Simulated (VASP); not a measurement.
# Te2W in VASP: single point with PBEsol

Aim: the single point of Te2W with PBEsol.

All numbers are computed with VASP 6.6.1; they aren't measurements. Logs are shortened: lines on timing, memory, paths and dates and some standing lists are left out, and cuts for length are marked.

## 1. The cell of the first run

The cell holds a slab with vacuum, 3 atoms: a = 3.436 Å, b = 3.436 Å, c = 25.180 Å, α = 90.00°, β = 90.00°, γ = 120.00°.

## 2. Single point, PBEsol

INCAR

```
SYSTEM = Te2W
PREC = Accurate
ENCUT = 400
EDIFF = 1E-6
ISMEAR = 0
SIGMA = 0.04
LREAL = .FALSE.
LASPH = .TRUE.
NELM = 120
ALGO = Normal
ISIF = 2
LWAVE = .FALSE.
LCHARG = .FALSE.
LDIPOL = .TRUE.
IDIPOL = 3
DIPOL = 0.5 0.5 0.374
GGA = PS
NBANDS = 20
GGA_COMPAT = .FALSE.
NELMDL = -8
```

KPOINTS

```
Automatic mesh
0
G
  12 12 1
  0 0 0
```

POSCAR

```
Te2W
1.0
    3.4362587075      0.0000000000      0.0000000000
   -1.7181293537      2.9758873346      0.0000000000
    0.0000000000      0.0000000000     25.1800000000
Te W
2 1
Direct
    0.6666666667      0.3333333333      0.3007827630
    0.6666666667      0.3333333333      0.4464627731
    0.3333333333      0.6666666667      0.3734983059
```

Potentials or basis: VASP PAW PBE potentials, release 64 (Te, W_sv).

Run with:

```bash
cat potpaw_PBE.64/Te/POTCAR potpaw_PBE.64/W_sv/POTCAR > POTCAR
mpirun -np 1 vasp_std > vasp.out
```

OUTCAR:

```text
SYSTEM = Te2W
   PREC = Accurate
   ENCUT = 400
   EDIFF = 1E-6
   ISMEAR = 0
   LREAL = .FALSE.
   LASPH = .TRUE.
   NELM = 120
   ISIF = 2
   GGA = PS
   NELMDL = -8

 ion  position               nearest neighbor table
   1  0.667  0.333  0.301-   3 2.70   3 2.70   3 2.70   2 3.67
   2  0.667  0.333  0.446-   3 2.70   3 2.70   3 2.70   1 3.67
   3  0.333  0.667  0.373-   1 2.70   1 2.70   1 2.70   2 2.70   2 2.70   2 2.70

  LATTYP: Found a hexagonal cell.
 ALAT       =     3.4362587075
 C/A-ratio  =     7.3277369789

  Lattice vectors:

 A1 = (   3.4362587075,   0.0000000000,   0.0000000000)
 A2 = (  -1.7181293537,   2.9758873346,   0.0000000000)
 A3 = (   0.0000000000,   0.0000000000,  25.1800000000)

Analysis of symmetry for initial positions (statically):
=====================================================================
 Subroutine PRICEL returns:
 Original cell was already a primitive cell.

 Routine SETGRP: Setting up the symmetry group for a
 hexagonal supercell.

 Subroutine GETGRP returns: Found  6 space group operations
 (whereof  6 operations were pure point group operations)
 out of a pool of 24 trial point group operations.

The static configuration has the point symmetry C_3v.

Analysis of symmetry for dynamics (positions and initial velocities):
=====================================================================
 Subroutine PRICEL returns:
 Original cell was already a primitive cell.

 Routine SETGRP: Setting up the symmetry group for a
 hexagonal supercell.

 Subroutine GETGRP returns: Found  6 space group operations
 (whereof  6 operations were pure point group operations)
 out of a pool of 24 trial point group operations.

The dynamic configuration has the point symmetry C_3v.

 Subroutine INISYM returns: Found  6 space group operations
 (whereof  6 operations are pure point group operations),
 and found     1 'primitive' translations

----------------------------------------------------------------------------------------

                                     Primitive cell

  volume of cell :     257.4886

  direct lattice vectors                    reciprocal lattice vectors
     3.436258707  0.000000000  0.000000000     0.291014177  0.168017113  0.000000000
    -1.718129354  2.975887335  0.000000000     0.000000000  0.336034227  0.000000000
     0.000000000  0.000000000 25.180000000     0.000000000  0.000000000  0.039714059

  length of vectors
     3.436258707  3.436258707 25.180000000     0.336034227  0.336034227  0.039714059

  position of ions in fractional coordinates (direct lattice)
     0.666666667  0.333333333  0.300782763
     0.666666667  0.333333333  0.446462773
     0.333333333  0.666666667  0.373498306

  ion indices of the primitive-cell ions
   primitive index   ion index
                 1           1
                 2           2
                 3           3

----------------------------------------------------------------------------------------

 KPOINTS: Automatic mesh

Automatic generation of k-mesh.
 Grid dimensions read from file:
 generate k-points for:   12   12    1

 Generating k-lattice:

  Cartesian coordinates                     Fractional coordinates (reciprocal lattice)
     0.024251181  0.014001426  0.000000000     0.083333333 -0.000000000  0.000000000
     0.000000000  0.028002852  0.000000000     0.000000000  0.083333333  0.000000000
     0.000000000  0.000000000  0.039714059     0.000000000  0.000000000  1.000000000

  Length of vectors
     0.028002852  0.028002852  0.039714059

  Shift w.r.t. Gamma in fractional coordinates (k-lattice)
     0.000000000  0.000000000  0.000000000

 Subroutine IBZKPT returns following result:
 ===========================================

 Found     19 irreducible k-points:

 Following reciprocal coordinates:
            Coordinates               Weight
  0.000000  0.000000  0.000000      1.000000
  0.083333  0.000000  0.000000      6.000000
  0.166667 -0.000000  0.000000      6.000000
  0.250000  0.000000  0.000000      6.000000
  0.333333  0.000000  0.000000      6.000000
  0.416667 -0.000000  0.000000      6.000000
[... 11 lines left out ...]
  0.333333  0.250000  0.000000     12.000000
  0.333333  0.333333  0.000000      2.000000
   k-points           NKPTS =     19   k-points in BZ     NKDIM =     19   number of bands    NBANDS=     20
   number of dos      NEDOS =    301   number of ions     NIONS =      3
   total plane-waves  NPLWV =  96768
   dimension x,y,z NGX =    24 NGY =   24 NGZ =  168
   dimension x,y,z NGXF=    48 NGYF=   48 NGZF=  336
   ions per type =               2   1
   NGX,Y,Z   is equivalent  to a cutoff of  11.61, 11.61, 11.09 a.u.
   NGXF,Y,Z  is equivalent  to a cutoff of  23.22, 23.22, 22.18 a.u.
 SYSTEM =  Te2W
   PREC   = accura    normal or accurate (medium, high low for compatibility)
   ISTART =      0    job   : 0-new  1-cont  2-samecut
   ICHARG =      2    charge: 1-file 2-atom 10-const
   ISPIN  =      1    spin polarized calculation?
   LNONCOLLINEAR =      F non collinear calculations
   LSORBIT =      F    spin-orbit coupling
   LASPH  =      T    aspherical Exc in radial PAW
   ENCUT  =  400.0 eV  29.40 Ry    5.42 a.u.   5.60  5.60 41.06*2*pi/ulx,y,z
   NELM   =    120;   NELMIN=  2; NELMDL= -8     # of ELM steps
   EDIFF  = 0.1E-05   stopping-criterion for ELM
   LREAL  =      F    real-space projection
   EDIFFG = 0.1E-04   stopping-criterion for IOM
   NSW    =      0    number of steps for IOM
   IBRION =     -1    ionic relax: 0-MD 1-quasi-New 2-CG
   NFREE  =      0    steps in history (QN), initial steepest desc. (CG)
   ISIF   =      2    stress and relaxation
   ISYM   =      2    0-nonsym 1-usesym 2-fastsym
   POTIM  = 0.5000    time-step for ionic-motion
   TEBEG  =    0.0;   TEEND  =   0.0 temperature during run
   PSTRESS=    0.0 pullay stress
   NELECT =      26.0000    total number of electrons
   NUPDOWN=      -1.0000    fix difference up-down
   EMIN   =  10.00;   EMAX   =-10.00  energy-range for DOS
   EFERMI =   0.00;   METHOD = LEGACY
   ISMEAR =     0;   SIGMA  =   0.04  broadening in eV -4-tet -1-fermi 0-gaus
   EFERMI_NEDOS =   21; number of points for ismear=-14 and -15
   IALGO  =     38    algorithm
   IMIX   =      4    mixing-type and parameters
     AMIX     =   0.40;   BMIX     =  1.00
     AMIX_MAG =   1.60;   BMIX_MAG =  1.00
  volume/ion in A,a.u.               =      85.83       579.21
  Fermi-wavevector in a.u.,A,eV,Ry     =   0.762336  1.440607  7.907116  0.581157
  Thomas-Fermi vector in A             =   1.861775
   LORBIT       =      0    0 simple, 1 ext, 2 COOP (PROOUT), +10 PAW based schemes
   GGA     = PS    functional components
   LHFCALC =     F    Hartree Fock is set to
   AEXX    =    0.0000 exact exchange contribution
   IVDW    =     0    specifies the selected vdW correction
   LEPSILON=     F    determine dielectric tensor
   LRPA    =     F    only Hartree local field effects (RPA)
 non-spin polarized calculation
 Gauss-broadening in eV      SIGMA  =   0.04
  energy-cutoff  :      400.00
  volume of cell :      257.49
 maximum number of plane-waves:      4751
 NGX is ok and might be reduce to    24
   NGX = 11   NGY = 11   NGZ = 83

 number of electron      26.0000007 magnetization

 dipolmoment           0.000000      0.000000     -0.000441 electrons x Angstroem

 Free energy of the ion-electron system (eV)
  ---------------------------------------------------
  ext. energy  EPLUGINS =         0.00000000
  ---------------------------------------------------
  free energy    TOTEN  =       -21.01294991 eV

  energy without entropy =      -21.01294991  energy(sigma->0) =      -21.01294991

 E-fermi :  -0.8552     XC(G=0):  -3.4708

 val. band max:       -1.0670816276   @ k =   0.3333   0.3333   0.0000
 cond. band min:       0.2246529173   @ k =   0.1667   0.1667   0.0000
 fundamental gap:      1.2917345449
 Fermi energy:        -0.8551946880

 k-point     1 :       0.0000    0.0000    0.0000
  band No.  band energies     occupation
      1     -74.8356      2.00000
      2     -39.1198      2.00000
      3     -38.9878      2.00000
      4     -38.9878      2.00000
      5     -14.4731      2.00000
      6     -13.3035      2.00000
[... 12 lines left out ...]
     19       3.2613      0.00000
     20       3.7693      0.00000

 k-point     2 :       0.0833    0.0000    0.0000
  band No.  band energies     occupation
      1     -74.8352      2.00000
      2     -39.1179      2.00000
      3     -38.9976      2.00000
      4     -38.9901      2.00000
      5     -14.3595      2.00000
      6     -13.2273      2.00000
[... 12 lines left out ...]
     19       3.3906      0.00000
     20       3.9056      0.00000

 k-point     3 :       0.1667   -0.0000    0.0000
  band No.  band energies     occupation
      1     -74.8342      2.00000
      2     -39.1125      2.00000
      3     -39.0241      2.00000
      4     -38.9964      2.00000
      5     -14.0277      2.00000
      6     -13.0051      2.00000
[... 12 lines left out ...]
     19       3.7598      0.00000
     20       4.2486      0.00000

 k-point     4 :       0.2500    0.0000    0.0000
  band No.  band energies     occupation
      1     -74.8329      2.00000
      2     -39.1051      2.00000
      3     -39.0601      2.00000
      4     -39.0050      2.00000
      5     -13.5080      2.00000
      6     -12.6600      2.00000
[... 314 lines left out ...]
 k-point    18 :       0.3333    0.2500    0.0000
  band No.  band energies     occupation
      1     -74.8297      2.00000
      2     -39.1066      2.00000
      3     -39.0876      2.00000
      4     -39.0634      2.00000
      5     -11.6985      2.00000
      6     -11.5118      2.00000
[... 12 lines left out ...]
     19       4.7140      0.00000
     20       5.9496      0.00000

 k-point    19 :       0.3333    0.3333    0.0000
  band No.  band energies     occupation
      1     -74.8295      2.00000
      2     -39.0954      2.00000
      3     -39.0867      2.00000
      4     -39.0806      2.00000
      5     -11.5620      2.00000
      6     -11.4249      2.00000
[... 12 lines left out ...]
     19       4.1301      0.00000
     20       5.9952      0.00000

------------------------ aborting loop because EDIFF is reached ----------------------------------------

 vacuum level on the upper side and lower side of the slab       (xc-potential included)        -0.011        -0.004

  FORCE on cell =-STRESS in cart. coord.  units (eV):
  Direction    XX          YY          ZZ          XY          YZ          ZX
  --------------------------------------------------------------------------------------
  -------------------------------------------------------------------------------------
  Total        1.4019481      1.4019481      0.1973273      0.0000000      0.0000000      0.0000000
  in kB        8.7233732      8.7233732      1.2278340      0.0000000      0.0000000      0.0000000
  external PRESSURE =       6.2248601 kB  Pullay stress =       0.0000000 kB

 VOLUME and BASIS-vectors are now :
 -----------------------------------------------------------------------------
  energy-cutoff  :      400.00
  volume of cell :      257.49
      direct lattice vectors                 reciprocal lattice vectors
     3.436258707  0.000000000  0.000000000     0.291014177  0.168017113  0.000000000
    -1.718129354  2.975887335  0.000000000     0.000000000  0.336034227  0.000000000
     0.000000000  0.000000000 25.180000000     0.000000000  0.000000000  0.039714059

 POSITION                                       TOTAL-FORCE (eV/Angst)
 -----------------------------------------------------------------------------------
      1.71813      0.99196      7.57371         0.000000      0.000000     -0.097545
      1.71813      0.99196     11.24193        -0.000000     -0.000000      0.020014
     -0.00000      1.98392      9.40469        -0.000000     -0.000000      0.077531
 -----------------------------------------------------------------------------------
    total drift:                                0.000000     -0.000000     -0.000043

  FREE ENERGIE OF THE ION-ELECTRON SYSTEM (eV)
  ---------------------------------------------------
  free  energy   TOTEN  =       -21.0129499088 eV

  energy  without entropy=      -21.0129499088  energy(sigma->0) =      -21.01294991

 vacuum level on the upper side and lower side of the slab         3.626         3.634
```

Wall time 2.2 min (1 thread of Intel Xeon (Emerald Rapids), shared host); peak memory 0.32 GiB.

What came out:

| Quantity | Value |
| --- | --- |
| Free energy | -21.0129 eV |
| Largest force | 0.098 eV/Å |
| Band gap on the k mesh | 1.29 eV (least direct gap 1.42 eV) |

Forces on the atoms (eV/Å):
```
Te   0.000  0.000 -0.098
Te   0.000  0.000  0.020
W    0.000  0.000  0.078
```

Levels at points of the mesh, in eV from the valence-band top:
| k point | band 9 | band 10 | band 11 | band 12 | band 13 | band 14 | band 15 | band 16 | band 17 | band 18 |
| --- | --- | --- | --- | --- | --- | --- | --- | --- | --- | --- |
| (0.00, 0.00, 0.00) | -1.67 | -1.67 | -0.81 | -0.71 | -0.71 | 3.48 | 3.48 | 3.76 | 3.76 | 4.02 |
| (0.50, 0.00, 0.00) | -3.72 | -2.40 | -2.00 | -1.07 | -0.24 | 2.08 | 2.17 | 3.19 | 3.50 | 4.18 |

Caveat: the PAW data sets were made with another functional, which shifts forces and pressure a little; spin-orbit coupling is left out, which moves the levels of the heavy elements.
